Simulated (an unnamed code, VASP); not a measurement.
# Two plane-wave programs on B

```xyz
4
Lattice="2.8016 -1.4536 -0.0272 2.8016 1.4536 -0.0272 -0.0995 0.0000 3.2444" Properties=species:S:1:pos:R:3 pbc="T T T"
B     4.2919    0.0000    0.5120
B     0.5145    0.0000    0.9864
B     4.9892    0.0000    2.2036
B     1.2118    0.0000    2.6779
```

Alike in both runs: functional PBE; k mesh 18 × 18 × 14; occupations gaussian, width 0.1 eV; no spin polarisation.

The unnamed code relaxed the structure, and its values are those at the end. VASP's run is a single point on that final structure, the one shown.

|  | VASP | unnamed code |
| --- | --- | --- |
| version | VASP 6.6.1 | unnamed code |
| potentials or method | VASP PAW PBE potentials, release 64 (B) | scalar-relativistic, plane waves, PAW |
| plane-wave cutoff (eV) | 520 | 420 |
| valence electrons in the cell | 12 | 12 |

|  | VASP | unnamed code | unnamed code less VASP |
| --- | --- | --- | --- |
| gap on the k mesh at the Fermi level (eV) | none | none | - |
| pressure (GPa) | 0.0 | 0.0 | +0.01 |

A gap of «none» marks a metal or a gap that the smearing closes. With one functional, cell and mesh, what is left measures potentials, basis and numerics.

How long it took:

- unnamed code: 246 s of wall time on 1 thread of an Arm Neoverse V2, started by `dft run input.yaml --threads 1 --pin off --max-ram 2560MiB --backend cpu --events-out ev --progress --plain --runs-dir out`.

Each run was timed once on a shared host, so it is rough. The unnamed code's time covers its whole relaxation, of 13 steps. The unnamed code was a development build.
